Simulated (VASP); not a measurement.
# CaPtC4N4 (Cmmm) in VASP: single point with PBE

Aim: the single point of CaPtC4N4 with PBE.

All numbers are computed with VASP 6.6.1; they aren't measurements. Logs are shortened: lines on timing, memory, paths and dates and some standing lists are left out, and cuts for length are marked.

**1. The cell of the first run**

It takes space group Cmmm (No. 65, orthorhombic). Conventional cell: a = 7.777 Å, b = 8.121 Å, c = 7.816 Å, α = 90.00°, β = 90.00°, γ = 90.00°. Within 3.3 Å of Ca (site symmetry mmm) lie 4 C at 2.51 Å. Pt (site symmetry mmm) has 4 N at 1.95 Å within 2.6 Å. C (site symmetry m) has 1 N at 1.17 Å within 1.6 Å. N (site symmetry m) has 1 C at 1.17 Å within 1.6 Å.

**2. Single point, PBE**

INCAR

```
SYSTEM = CaPtC4N4
PREC = Accurate
ENCUT = 700
EDIFF = 1E-6
ISMEAR = 0
SIGMA = 0.02
LREAL = .False.
LASPH = .True.
NELM = 120
ALGO = Normal
ISIF = 2
LWAVE = .False.
LCHARG = .True.
GGA = PE
LELF = .True.
LVHAR = .True.
NBANDS = 43
GGA_COMPAT = .False.
```

KPOINTS

```
regular mesh
0
Gamma
  4 4 4
  0 0 0
```

POSCAR

```
CaPtC4N4
1.0
    3.8884553401     -4.0604610553      0.0000000000
    3.8884553401      4.0604610553      0.0000000000
    0.0000000000      0.0000000000      7.8161020681
Ca Pt C N
1 1 4 4
Direct
    0.0000000000      0.0000000000      0.0000000000
    0.5000000000      0.5000000000      0.5000000000
    0.2254248147      0.7745751853      0.7797785343
    0.7745751853      0.2254248147      0.2202214657
    0.2254248147      0.7745751853      0.2202214657
    0.7745751853      0.2254248147      0.7797785343
    0.3295705062      0.6704294938      0.6766026083
    0.6704294938      0.3295705062      0.3233973917
    0.3295705062      0.6704294938      0.3233973917
    0.6704294938      0.3295705062      0.6766026083
```

Potentials or basis: VASP PAW PBE potentials, release 64 (Ca_sv, Pt_sv_GW, C, N).

Started as:

```
$ cat potpaw_PBE.64/Ca_sv/POTCAR potpaw_PBE.64/Pt_sv_GW/POTCAR potpaw_PBE.64/C/POTCAR potpaw_PBE.64/N/POTCAR > POTCAR
$ mpirun -np 1 vasp_std > vasp.out
```

OUTCAR:

```text
SYSTEM = CaPtC4N4
   PREC = Accurate
   ENCUT = 700
   EDIFF = 1E-6
   ISMEAR = 0
   LREAL = .False.
   LASPH = .True.
   NELM = 120
   ISIF = 2
   GGA = PE

 ion  position               nearest neighbor table
   1  0.000  0.000  0.000-   3 2.51   4 2.51   5 2.51   6 2.51
   2  0.500  0.500  0.500-   7 1.95   8 1.95   9 1.95  10 1.95
   3  0.225  0.775  0.780-   7 1.17   1 2.51
   4  0.775  0.225  0.220-   8 1.17   1 2.51
   5  0.225  0.775  0.220-   9 1.17   1 2.51
   6  0.775  0.225  0.780-  10 1.17   1 2.51
   7  0.330  0.670  0.677-   3 1.17   2 1.95
   8  0.670  0.330  0.323-   4 1.17   2 1.95
   9  0.330  0.670  0.323-   5 1.17   2 1.95
  10  0.670  0.330  0.677-   6 1.17   2 1.95

  LATTYP: Found a base centered orthorhombic cell.
 ALAT       =     7.7769106802
 B/A-ratio  =     1.0442349725
 C/A-ratio  =     1.0050394545

  Lattice vectors:

 A1 = (   3.8884553401,  -4.0604610553,   0.0000000000)
 A2 = (   3.8884553401,   4.0604610553,   0.0000000000)
 A3 = (   0.0000000000,   0.0000000000,   7.8161020681)

Analysis of symmetry for initial positions (statically):
=====================================================================
 Subroutine PRICEL returns:
 Original cell was already a primitive cell.

 Routine SETGRP: Setting up the symmetry group for a
 base centered orthorhombic supercell.

 Subroutine GETGRP returns: Found  8 space group operations
 (whereof  8 operations were pure point group operations)
 out of a pool of  8 trial point group operations.

The static configuration has the point symmetry D_2h.

Analysis of symmetry for dynamics (positions and initial velocities):
=====================================================================
 Subroutine PRICEL returns:
 Original cell was already a primitive cell.

 Routine SETGRP: Setting up the symmetry group for a
 base centered orthorhombic supercell.

 Subroutine GETGRP returns: Found  8 space group operations
 (whereof  8 operations were pure point group operations)
 out of a pool of  8 trial point group operations.

The dynamic configuration has the point symmetry D_2h.

 Subroutine INISYM returns: Found  8 space group operations
 (whereof  8 operations are pure point group operations),
 and found     1 'primitive' translations

----------------------------------------------------------------------------------------

                                     Primitive cell

  volume of cell :     246.8156

  direct lattice vectors                    reciprocal lattice vectors
     3.888455340 -4.060461055  0.000000000     0.128585764 -0.123138726  0.000000000
     3.888455340  4.060461055  0.000000000     0.128585764  0.123138726  0.000000000
     0.000000000  0.000000000  7.816102068     0.000000000  0.000000000  0.127941011

  length of vectors
     5.622048462  5.622048462  7.816102068     0.178037761  0.178037761  0.127941011

  position of ions in fractional coordinates (direct lattice)
     0.000000000  0.000000000  0.000000000
     0.500000000  0.500000000  0.500000000
     0.225424815  0.774575185  0.779778534
     0.774575185  0.225424815  0.220221466
     0.225424815  0.774575185  0.220221466
     0.774575185  0.225424815  0.779778534
     0.329570506  0.670429494  0.676602608
     0.670429494  0.329570506  0.323397392
     0.329570506  0.670429494  0.323397392
     0.670429494  0.329570506  0.676602608

  ion indices of the primitive-cell ions
   primitive index   ion index
                 1           1
                 2           2
                 3           3
                 4           4
                 5           5
                 6           6
                 7           7
                 8           8
                 9           9
                10          10

----------------------------------------------------------------------------------------

 KPOINTS: regular mesh

Automatic generation of k-mesh.
 Grid dimensions read from file:
 generate k-points for:    4    4    4

 Generating k-lattice:

  Cartesian coordinates                     Fractional coordinates (reciprocal lattice)
     0.032146441 -0.030784681  0.000000000     0.250000000  0.000000000  0.000000000
     0.032146441  0.030784681  0.000000000     0.000000000  0.250000000  0.000000000
     0.000000000  0.000000000  0.031985253     0.000000000  0.000000000  0.250000000

  Length of vectors
     0.044509440  0.044509440  0.031985253

  Shift w.r.t. Gamma in fractional coordinates (k-lattice)
     0.000000000  0.000000000  0.000000000

 Subroutine IBZKPT returns following result:
 ===========================================

 Found     21 irreducible k-points:

 Following reciprocal coordinates:
            Coordinates               Weight
  0.000000  0.000000  0.000000      1.000000
  0.250000  0.000000  0.000000      4.000000
  0.500000  0.000000  0.000000      2.000000
  0.250000  0.250000  0.000000      2.000000
  0.500000  0.250000  0.000000      4.000000
 -0.250000  0.250000  0.000000      2.000000
[... 13 lines left out ...]
 -0.250000  0.250000  0.500000      2.000000
  0.500000  0.500000  0.500000      1.000000
   k-points           NKPTS =     21   k-points in BZ     NKDIM =     21   number of bands    NBANDS=     43
   number of dos      NEDOS =    301   number of ions     NIONS =     10
   total plane-waves  NPLWV = 175000
   dimension x,y,z NGX =    50 NGY =   50 NGZ =   70
   dimension x,y,z NGXF=   100 NGYF=  100 NGZF=  140
   ions per type =               1   1   4   4
   NGX,Y,Z   is equivalent  to a cutoff of  14.79, 14.79, 14.89 a.u.
   NGXF,Y,Z  is equivalent  to a cutoff of  29.57, 29.57, 29.78 a.u.
 SYSTEM =  CaPtC4N4
   PREC   = accura    normal or accurate (medium, high low for compatibility)
   ISTART =      0    job   : 0-new  1-cont  2-samecut
   ICHARG =      2    charge: 1-file 2-atom 10-const
   ISPIN  =      1    spin polarized calculation?
   LNONCOLLINEAR =      F non collinear calculations
   LSORBIT =      F    spin-orbit coupling
   LASPH  =      T    aspherical Exc in radial PAW
   ENCUT  =  700.0 eV  51.45 Ry    7.17 a.u.  12.13 12.13 16.86*2*pi/ulx,y,z
   NELM   =    120;   NELMIN=  2; NELMDL= -5     # of ELM steps
   EDIFF  = 0.1E-05   stopping-criterion for ELM
   LREAL  =      F    real-space projection
   EDIFFG = 0.1E-04   stopping-criterion for IOM
   NSW    =      0    number of steps for IOM
   IBRION =     -1    ionic relax: 0-MD 1-quasi-New 2-CG
   NFREE  =      0    steps in history (QN), initial steepest desc. (CG)
   ISIF   =      2    stress and relaxation
   ISYM   =      2    0-nonsym 1-usesym 2-fastsym
   POTIM  = 0.5000    time-step for ionic-motion
   TEBEG  =    0.0;   TEEND  =   0.0 temperature during run
   PSTRESS=    0.0 pullay stress
   NELECT =      64.0000    total number of electrons
   NUPDOWN=      -1.0000    fix difference up-down
   EMIN   =  10.00;   EMAX   =-10.00  energy-range for DOS
   EFERMI =   0.00;   METHOD = LEGACY
   ISMEAR =     0;   SIGMA  =   0.02  broadening in eV -4-tet -1-fermi 0-gaus
   EFERMI_NEDOS =   21; number of points for ismear=-14 and -15
   IALGO  =     38    algorithm
   IMIX   =      4    mixing-type and parameters
     AMIX     =   0.40;   BMIX     =  1.00
     AMIX_MAG =   1.60;   BMIX_MAG =  1.00
  volume/ion in A,a.u.               =      24.68       166.56
  Fermi-wavevector in a.u.,A,eV,Ry     =   1.043944  1.972768 14.827893  1.089819
  Thomas-Fermi vector in A             =   2.178675
   LORBIT       =      0    0 simple, 1 ext, 2 COOP (PROOUT), +10 PAW based schemes
   GGA     = PE    functional components
   LHFCALC =     F    Hartree Fock is set to
   AEXX    =    0.0000 exact exchange contribution
   IVDW    =     0    specifies the selected vdW correction
   LEPSILON=     F    determine dielectric tensor
   LRPA    =     F    only Hartree local field effects (RPA)
 non-spin polarized calculation
 Gauss-broadening in eV      SIGMA  =   0.02
  energy-cutoff  :      700.00
  volume of cell :      246.82
 maximum number of plane-waves:     10409
 NGX is ok and might be reduce to    50

 number of electron      63.9999995 magnetization

 Free energy of the ion-electron system (eV)
  ---------------------------------------------------
  ext. energy  EPLUGINS =         0.00000000
  ---------------------------------------------------
  free energy    TOTEN  =       -76.34920492 eV

  energy without entropy =      -76.34920492  energy(sigma->0) =      -76.34920492

 E-fermi :  -1.9841     XC(G=0):  -6.6748

 val. band max:       -2.3308944554   @ k =   0.5000   0.5000   0.5000
 cond. band min:       1.5189996997   @ k =   0.5000   0.0000   0.0000
 fundamental gap:      3.8498941551
 Fermi energy:        -1.9841216962

 k-point     1 :       0.0000    0.0000    0.0000
  band No.  band energies     occupation
      1     -99.7013      2.00000
      2     -54.1992      2.00000
      3     -54.1955      2.00000
      4     -53.0679      2.00000
      5     -41.5000      2.00000
      6     -22.7111      2.00000
[... 35 lines left out ...]
     42       4.9939      0.00000
     43       5.3804      0.00000

 k-point     2 :       0.2500    0.0000    0.0000
  band No.  band energies     occupation
      1     -99.7013      2.00000
      2     -54.1992      2.00000
      3     -54.1955      2.00000
      4     -53.0679      2.00000
      5     -41.5000      2.00000
      6     -22.7113      2.00000
[... 35 lines left out ...]
     42       4.5854      0.00000
     43       4.7529      0.00000

 k-point     3 :       0.5000    0.0000    0.0000
  band No.  band energies     occupation
      1     -99.7013      2.00000
      2     -54.1992      2.00000
      3     -54.1955      2.00000
      4     -53.0679      2.00000
      5     -41.5000      2.00000
      6     -22.7114      2.00000
[... 781 lines left out ...]
      6     -22.7114      2.00000
[... 35 lines left out ...]
     42       4.7383      0.00000
     43       5.1706      0.00000

 k-point    21 :       0.5000    0.5000    0.5000
  band No.  band energies     occupation
      1     -99.7013      2.00000
      2     -54.1992      2.00000
      3     -54.1955      2.00000
      4     -53.0679      2.00000
      5     -41.5000      2.00000
      6     -22.7117      2.00000
[... 35 lines left out ...]
     42       4.1333      0.00000
     43       4.4963      0.00000

------------------------ aborting loop because EDIFF is reached ----------------------------------------

  FORCE on cell =-STRESS in cart. coord.  units (eV):
  Direction    XX          YY          ZZ          XY          YZ          ZX
  --------------------------------------------------------------------------------------
  -------------------------------------------------------------------------------------
  Total       -0.1662877      0.6587228      0.5811121     -0.0000000      0.0000000      0.0000000
  in kB       -1.0794387      4.2760285      3.7722269     -0.0000000      0.0000000      0.0000000
  external PRESSURE =       2.3229389 kB  Pullay stress =       0.0000000 kB

 VOLUME and BASIS-vectors are now :
 -----------------------------------------------------------------------------
  energy-cutoff  :      700.00
  volume of cell :      246.82
      direct lattice vectors                 reciprocal lattice vectors
     3.888455340 -4.060461055  0.000000000     0.128585764 -0.123138726  0.000000000
     3.888455340  4.060461055  0.000000000     0.128585764  0.123138726  0.000000000
     0.000000000  0.000000000  7.816102068     0.000000000  0.000000000  0.127941011

 POSITION                                       TOTAL-FORCE (eV/Angst)
 -----------------------------------------------------------------------------------
      0.00000      0.00000      0.00000        -0.000000      0.000000      0.000000
      3.88846      0.00000      3.90805         0.000000      0.000000      0.000000
      3.88846      2.22980      6.09483        -0.000000      0.242139      0.230035
      3.88846     -2.22980      1.72127        -0.000000     -0.242139     -0.230035
      3.88846      2.22980      1.72127        -0.000000      0.242139     -0.230035
      3.88846     -2.22980      6.09483        -0.000000     -0.242139      0.230035
      3.88846      1.38404      5.28840        -0.000000     -0.259724     -0.246474
      3.88846     -1.38404      2.52771        -0.000000      0.259724      0.246474
      3.88846      1.38404      2.52771        -0.000000     -0.259724      0.246474
      3.88846     -1.38404      5.28840        -0.000000      0.259724     -0.246474
 -----------------------------------------------------------------------------------
    total drift:                                0.000000     -0.000000     -0.000000

  FREE ENERGIE OF THE ION-ELECTRON SYSTEM (eV)
  ---------------------------------------------------
  free  energy   TOTEN  =       -76.3492049201 eV

  energy  without entropy=      -76.3492049201  energy(sigma->0) =      -76.34920492
```

Run time: 7.3 min. Hardware: 1 thread of Intel Xeon Platinum 8375C at 2.90GHz (Ice Lake), shared host; peak memory 0.67 GiB.

What came out:

```
Free energy            : -76.3492 eV
Pressure               : 0.2 GPa
Largest force          : 0.358 eV/Å
Band gap on the k mesh : 3.85 eV (least direct gap 3.91 eV)
```

Forces in eV/Å, atoms in the order of the input:
```
Ca   0.000  0.000  0.000
Pt   0.000  0.000  0.000
C    0.000  0.242  0.230
C    0.000 -0.242 -0.230
C    0.000  0.242 -0.230
C    0.000 -0.242  0.230
N    0.000 -0.260 -0.246
N    0.000  0.260  0.246
N    0.000 -0.260  0.246
N    0.000  0.260 -0.246
```

Stress tensor (GPa, compression positive):
```
-0.11  0.00  0.00
 0.00  0.43  0.00
 0.00  0.00  0.38
```

Caveat: spin-orbit coupling is left out, which moves the levels of the heavy elements.
